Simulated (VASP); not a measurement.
# CdSe (F-43m) in VASP: further runs

CdSe is run at these levels: r2SCAN, PBE; tasks: single point.

Everything below comes from runs of VASP 6.6.1. Logs are shortened: lines on timing, memory, paths and dates and some standing lists are left out, and cuts for length are marked.

**1. The cell of the first run**

The structure is cubic, space group F-43m (No. 216). Conventional cell: a = 6.141 Å, b = 6.141 Å, c = 6.141 Å, α = 90.00°, β = 90.00°, γ = 90.00°. Within 3.5 Å of Cd (site symmetry -43m) lie 4 Se at 2.66 Å. Se (site symmetry -43m) has 4 Cd at 2.66 Å within 3.5 Å.

**2. Single point, r2SCAN**

POSCAR reads:

```
CdSe
1.0
    0.0000000000      3.0702700000      3.0702700000
    3.0702700000      0.0000000000      3.0702700000
    3.0702700000      3.0702700000      0.0000000000
Cd Se
1 1
Direct
    0.0000000000      0.0000000000      0.0000000000
    0.7500000000      0.7500000000      0.7500000000
```

INCAR.step1 reads:

```
PREC     = Accurate       # precision mode
ENCUT    = 550            # plane-wave cutoff, eV
ISMEAR   = 0              # smearing method
SIGMA    = 0.01           # smearing width, eV
LREAL    = F              # projectors in reciprocal space
LASPH    = T              # aspherical terms in the spheres
NELM     = 120            # most SCF steps
NBANDS   = 16             # bands
ISYM     = 0            
GGA      = PE             # functional
ALGO     = Normal         # electronic algorithm
EDIFF    = 1E-5           # SCF threshold, eV
LWAVE    = T              # write WAVECAR
LCHARG   = F              # write CHGCAR
GGA_COMPAT= F
```

INCAR.step2 reads:

```
PREC     = Accurate       # precision mode
ENCUT    = 550            # plane-wave cutoff, eV
EDIFF    = 1E-6           # SCF threshold, eV
ISMEAR   = 0              # smearing method
SIGMA    = 0.01           # smearing width, eV
LREAL    = F              # projectors in reciprocal space
LASPH    = T              # aspherical terms in the spheres
NELM     = 120            # most SCF steps
ALGO     = Normal         # electronic algorithm
ISIF     = 2              # what is computed and relaxed
LWAVE    = F              # write WAVECAR
LCHARG   = F              # write CHGCAR
METAGGA  = R2SCAN         # meta-GGA
LMIXTAU  = T            
NBANDS   = 16             # bands
ISYM     = 0            
ISTART   = 1            
GGA_COMPAT= F
```

KPOINTS reads:

```
Automatic mesh
0
Gamma
  3 3 3
  0.5 0.5 0.5
```

Potentials or basis: VASP PAW PBE potentials, release 64 (Cd, Se).

Run with:

```console
> cat potpaw_PBE.64/Cd/POTCAR potpaw_PBE.64/Se/POTCAR > POTCAR
> cp INCAR.step1 INCAR
> mpirun -np 1 vasp_std > vasp.out
> cp INCAR.step2 INCAR
> mpirun -np 1 vasp_std > vasp.out
```

OUTCAR:

```text
PREC = Accurate
   ENCUT = 550
   EDIFF = 1E-6
   ISMEAR = 0
   LREAL = F
   LASPH = T
   NELM = 120
   ISIF = 2
   METAGGA = R2SCAN
   ISYM = 0
   ISTART = 1

 ion  position               nearest neighbor table
   1  0.000  0.000  0.000-   2 2.66   2 2.66   2 2.66   2 2.66
   2  0.750  0.750  0.750-   1 2.66   1 2.66   1 2.66   1 2.66

IMPORTANT INFORMATION: All symmetrisations will be switched off!
NOSYMM: (Re-)initialisation of all symmetry stuff for point group C_1.

----------------------------------------------------------------------------------------

                                     Primitive cell

  volume of cell :      57.8842

  direct lattice vectors                    reciprocal lattice vectors
     0.000000000  3.070270000  3.070270000    -0.162852127  0.162852127  0.162852127
     3.070270000  0.000000000  3.070270000     0.162852127 -0.162852127  0.162852127
     3.070270000  3.070270000  0.000000000     0.162852127  0.162852127 -0.162852127

  length of vectors
     4.342017474  4.342017474  4.342017474     0.282068158  0.282068158  0.282068158

  position of ions in fractional coordinates (direct lattice)
     0.000000000  0.000000000  0.000000000
     0.750000000  0.750000000  0.750000000

  ion indices of the primitive-cell ions
   primitive index   ion index
                 1           1
                 2           2

----------------------------------------------------------------------------------------

 KPOINTS: Automatic mesh

Automatic generation of k-mesh.
 Grid dimensions read from file:
 generate k-points for:    3    3    3

 Generating k-lattice:

  Cartesian coordinates                     Fractional coordinates (reciprocal lattice)
    -0.054284042  0.054284042  0.054284042     0.333333333  0.000000000  0.000000000
     0.054284042 -0.054284042  0.054284042     0.000000000  0.333333333  0.000000000
     0.054284042  0.054284042 -0.054284042     0.000000000  0.000000000  0.333333333

  Length of vectors
     0.094022719  0.094022719  0.094022719

  Shift w.r.t. Gamma in fractional coordinates (k-lattice)
     0.500000000  0.500000000  0.500000000

 Subroutine IBZKPT returns following result:
 ===========================================

 Found     56 irreducible k-points:

 Following reciprocal coordinates:
            Coordinates               Weight
  0.166667  0.166667  0.166667      2.000000
  0.166667  0.000000  0.000000      2.000000
  0.000000  0.000000 -0.166667      2.000000
  0.000000  0.166667  0.000000      2.000000
  0.500000  0.166667  0.166667      2.000000
  0.166667  0.500000  0.166667      2.000000
[... 16 lines left out ...]
  0.000000 -0.333333 -0.166667      2.000000
 -0.333333  0.000000 -0.166667      2.000000
 [... further k-points ...]
   k-points           NKPTS =     56   k-points in BZ     NKDIM =     56   number of bands    NBANDS=     16
   number of dos      NEDOS =    301   number of ions     NIONS =      2
   total plane-waves  NPLWV =  46656
   dimension x,y,z NGX =    36 NGY =   36 NGZ =   36
   dimension x,y,z NGXF=    72 NGYF=   72 NGZF=   72
   ions per type =               1   1
   NGX,Y,Z   is equivalent  to a cutoff of  13.78, 13.78, 13.78 a.u.
   NGXF,Y,Z  is equivalent  to a cutoff of  27.57, 27.57, 27.57 a.u.
 SYSTEM =  unknown system
   PREC   = accura    normal or accurate (medium, high low for compatibility)
   ISTART =      1    job   : 0-new  1-cont  2-samecut
   ICHARG =      0    charge: 1-file 2-atom 10-const
   ISPIN  =      1    spin polarized calculation?
   LNONCOLLINEAR =      F non collinear calculations
   LSORBIT =      F    spin-orbit coupling
   LASPH  =      T    aspherical Exc in radial PAW
   ENCUT  =  550.0 eV  40.42 Ry    6.36 a.u.   8.30  8.30  8.30*2*pi/ulx,y,z
   NELM   =    120;   NELMIN=  2; NELMDL=  0     # of ELM steps
   EDIFF  = 0.1E-05   stopping-criterion for ELM
   LREAL  =      F    real-space projection
   EDIFFG = 0.1E-04   stopping-criterion for IOM
   NSW    =      0    number of steps for IOM
   IBRION =     -1    ionic relax: 0-MD 1-quasi-New 2-CG
   NFREE  =      0    steps in history (QN), initial steepest desc. (CG)
   ISIF   =      2    stress and relaxation
   ISYM   =      0    0-nonsym 1-usesym 2-fastsym
   POTIM  = 0.5000    time-step for ionic-motion
   TEBEG  =    0.0;   TEEND  =   0.0 temperature during run
   PSTRESS=    0.0 pullay stress
   NELECT =      18.0000    total number of electrons
   NUPDOWN=      -1.0000    fix difference up-down
   EMIN   =  10.00;   EMAX   =-10.00  energy-range for DOS
   EFERMI =   0.00;   METHOD = LEGACY
   ISMEAR =     0;   SIGMA  =   0.01  broadening in eV -4-tet -1-fermi 0-gaus
   EFERMI_NEDOS =   21; number of points for ismear=-14 and -15
   IALGO  =     38    algorithm
   IMIX   =      4    mixing-type and parameters
     AMIX     =   0.40;   BMIX     =  1.00
     AMIX_MAG =   1.60;   BMIX_MAG =  1.00
  volume/ion in A,a.u.               =      28.94       195.31
  Fermi-wavevector in a.u.,A,eV,Ry     =   1.109121  2.095936 16.737212  1.230150
  Thomas-Fermi vector in A             =   2.245657
   LORBIT       =      0    0 simple, 1 ext, 2 COOP (PROOUT), +10 PAW based schemes
   METAGGA = R2SCAN    functional components
   LHFCALC =     F    Hartree Fock is set to
   AEXX    =    0.0000 exact exchange contribution
   IVDW    =     0    specifies the selected vdW correction
   LEPSILON=     F    determine dielectric tensor
   LRPA    =     F    only Hartree local field effects (RPA)
 non-spin polarized calculation
 Gauss-broadening in eV      SIGMA  =   0.01
  energy-cutoff  :      550.00
  volume of cell :       57.88
 maximum number of plane-waves:      1711
 NGX is ok and might be reduce to    36

 number of electron      17.9999997 magnetization

 Free energy of the ion-electron system (eV)
  ---------------------------------------------------
  ext. energy  EPLUGINS =         0.00000000
  ---------------------------------------------------
  free energy    TOTEN  =       -35.91461636 eV

  energy without entropy =      -35.91461636  energy(sigma->0) =      -35.91461636

 E-fermi :   0.2740     XC(G=0):  -9.2910

 val. band max:        0.2214167944   @ k =   0.1667   0.0000   0.0000
 cond. band min:       2.6881335055   @ k =   0.1667   0.0000   0.0000
 fundamental gap:      2.4667167112
 Fermi energy:         0.2739751664

 k-point     1 :       0.1667    0.1667    0.1667
  band No.  band energies     occupation
      1     -12.3490      2.00000
      2      -7.6277      2.00000
      3      -7.6277      2.00000
      4      -7.5642      2.00000
      5      -7.2865      2.00000
      6      -7.2865      2.00000
[... 8 lines left out ...]
     15      11.0159      0.00000
     16      11.3715      0.00000

 k-point     2 :       0.1667    0.0000    0.0000
  band No.  band energies     occupation
      1     -12.3490      2.00000
      2      -7.6277      2.00000
      3      -7.6277      2.00000
      4      -7.5642      2.00000
      5      -7.2865      2.00000
      6      -7.2865      2.00000
[... 8 lines left out ...]
     15      11.0159      0.00000
     16      11.3716      0.00000

 k-point     3 :       0.0000    0.0000   -0.1667
  band No.  band energies     occupation
      1     -12.3490      2.00000
      2      -7.6277      2.00000
      3      -7.6277      2.00000
      4      -7.5642      2.00000
      5      -7.2865      2.00000
      6      -7.2865      2.00000
[... 8 lines left out ...]
     15      11.0159      0.00000
     16      11.3716      0.00000

 k-point     4 :       0.0000    0.1667    0.0000
  band No.  band energies     occupation
      1     -12.3490      2.00000
      2      -7.6277      2.00000
      3      -7.6277      2.00000
      4      -7.5642      2.00000
      5      -7.2865      2.00000
      6      -7.2865      2.00000
[... 8 lines left out ...]
     15      11.0159      0.00000
     16      11.3716      0.00000

 k-point     5 :       0.5000    0.1667    0.1667
  band No.  band energies     occupation
      1     -12.0838      2.00000
      2      -7.5430      2.00000
      3      -7.5420      2.00000
      4      -7.2866      2.00000
      5      -7.2856      2.00000
      6      -7.0662      2.00000
[... 8 lines left out ...]
     15      11.9581      0.00000
     16      13.0706      0.00000

 k-point     6 :       0.1667    0.5000    0.1667
  band No.  band energies     occupation
      1     -12.0838      2.00000
      2      -7.5430      2.00000
      3      -7.5420      2.00000
      4      -7.2866      2.00000
      5      -7.2856      2.00000
      6      -7.0662      2.00000
[... 8 lines left out ...]
     15      11.9581      0.00000
     16      13.0706      0.00000
[... 267 lines left out ...]
 k-point    21 :      -0.1667   -0.3333   -0.3333
  band No.  band energies     occupation
      1     -12.1728      2.00000
      2      -7.5643      2.00000
      3      -7.5439      2.00000
      4      -7.3915      2.00000
      5      -7.2600      2.00000
      6      -7.2593      2.00000
[... 8 lines left out ...]
     15      12.4440      0.00000
     16      12.6889      0.00000

 k-point    22 :       0.1667    0.3333    0.0000
  band No.  band energies     occupation
      1     -12.1728      2.00000
      2      -7.5643      2.00000
      3      -7.5439      2.00000
      4      -7.3915      2.00000
      5      -7.2600      2.00000
      6      -7.2593      2.00000
[... 8 lines left out ...]
     15      12.4440      0.00000
     16      12.6889      0.00000

 k-point    23 :       0.0000   -0.3333   -0.1667
  band No.  band energies     occupation
      1     -12.1728      2.00000
      2      -7.5643      2.00000
      3      -7.5439      2.00000
      4      -7.3915      2.00000
      5      -7.2600      2.00000
      6      -7.2593      2.00000
[... 8 lines left out ...]
     15      12.4440      0.00000
     16      12.6889      0.00000

 k-point    24 :      -0.3333    0.0000   -0.1667
  band No.  band energies     occupation
      1     -12.1728      2.00000
      2      -7.5643      2.00000
      3      -7.5439      2.00000
      4      -7.3915      2.00000
      5      -7.2600      2.00000
      6      -7.2593      2.00000
[... 8 lines left out ...]
     15      12.4440      0.00000
     16      12.6889      0.00000

 [... further k-points ...]

------------------------ aborting loop because EDIFF is reached ----------------------------------------

  FORCE on cell =-STRESS in cart. coord.  units (eV):
  Direction    XX          YY          ZZ          XY          YZ          ZX
  --------------------------------------------------------------------------------------
  -------------------------------------------------------------------------------------
  Total        0.0195853      0.0195847      0.0195851     -0.0000079     -0.0000078     -0.0000080
  in kB        0.5421028      0.5420862      0.5420962     -0.0002200     -0.0002149     -0.0002227
  external PRESSURE =       0.5420951 kB  Pullay stress =       0.0000000 kB

 VOLUME and BASIS-vectors are now :
 -----------------------------------------------------------------------------
  energy-cutoff  :      550.00
  volume of cell :       57.88
      direct lattice vectors                 reciprocal lattice vectors
     0.000000000  3.070270000  3.070270000    -0.162852127  0.162852127  0.162852127
     3.070270000  0.000000000  3.070270000     0.162852127 -0.162852127  0.162852127
     3.070270000  3.070270000  0.000000000     0.162852127  0.162852127 -0.162852127

 POSITION                                       TOTAL-FORCE (eV/Angst)
 -----------------------------------------------------------------------------------
      0.00000      0.00000      0.00000        -0.000004     -0.000003     -0.000004
      4.60540      4.60540      4.60540         0.000004      0.000003      0.000004
 -----------------------------------------------------------------------------------
    total drift:                               -0.000002     -0.000002     -0.000002

  FREE ENERGIE OF THE ION-ELECTRON SYSTEM (eV)
  ---------------------------------------------------
  free  energy   TOTEN  =       -35.9146163591 eV

  energy  without entropy=      -35.9146163591  energy(sigma->0) =      -35.91461636
```

It took 7.4 min on 1 thread of Intel Xeon (Emerald Rapids), shared host; peak memory 0.25 GiB.

Results:

- Free energy: -35.9146 eV
- Pressure: 0.1 GPa
- Band gap on the k mesh: 2.47 eV

Caveat: the k points lie up to 0.59 Å⁻¹ apart; the PAW data sets were made with another functional, which shifts forces and pressure a little; a shifted mesh leaves out Γ, where band edges can lie.

**3. Single point, PBE**

INCAR reads:

```
SYSTEM = CdSe
PREC = Accurate
ENCUT = 500
EDIFF = 1E-6
ISMEAR = 0
SIGMA = 0.01
LREAL = .False.
LASPH = .True.
NELM = 120
ALGO = Normal
ISIF = 2
LWAVE = .False.
LCHARG = .False.
GGA = PE
NBANDS = 16
ISYM = 0
GGA_COMPAT = .False.
```

KPOINTS is that of step 2.

POSCAR is that of step 2.

Potentials or basis: VASP PAW PBE potentials, release 64 (Cd, Se).

Run with:

```console
> cat potpaw_PBE.64/Cd/POTCAR potpaw_PBE.64/Se/POTCAR > POTCAR
> mpirun -np 1 vasp_std > vasp.out
```

It took 44 s on 1 thread of Intel Xeon (Emerald Rapids), shared host; peak memory 0.2 GiB.

It converged, with:

```yaml
Free_energy: -5.4886 eV
Pressure: 1.6 GPa
Band_gap_on_the_k_mesh: 2.05 eV
```

Levels at points of the mesh, in eV from the valence-band top:
| k point | band 5 | band 6 | band 7 | band 8 | band 9 | band 10 | band 11 | band 12 | band 13 | band 14 |
| --- | --- | --- | --- | --- | --- | --- | --- | --- | --- | --- |
| (0.50, 0.50, 0.50) | -7.28 | -7.03 | -4.03 | -0.51 | -0.51 | 2.55 | 6.63 | 6.63 | 7.54 | 10.17 |
| (0.50, 0.00, 0.00) | -7.28 | -7.03 | -4.03 | -0.51 | -0.51 | 2.55 | 6.63 | 6.63 | 7.54 | 10.17 |
| (0.00, 0.00, 0.50) | -7.28 | -7.03 | -4.03 | -0.51 | -0.51 | 2.55 | 6.63 | 6.63 | 7.54 | 10.17 |
| (0.00, 0.50, 0.00) | -7.28 | -7.03 | -4.03 | -0.51 | -0.51 | 2.55 | 6.63 | 6.63 | 7.54 | 10.17 |

Caveat: the k points lie up to 0.59 Å⁻¹ apart; a shifted mesh leaves out Γ, where band edges can lie. A k mesh can miss the band edges.
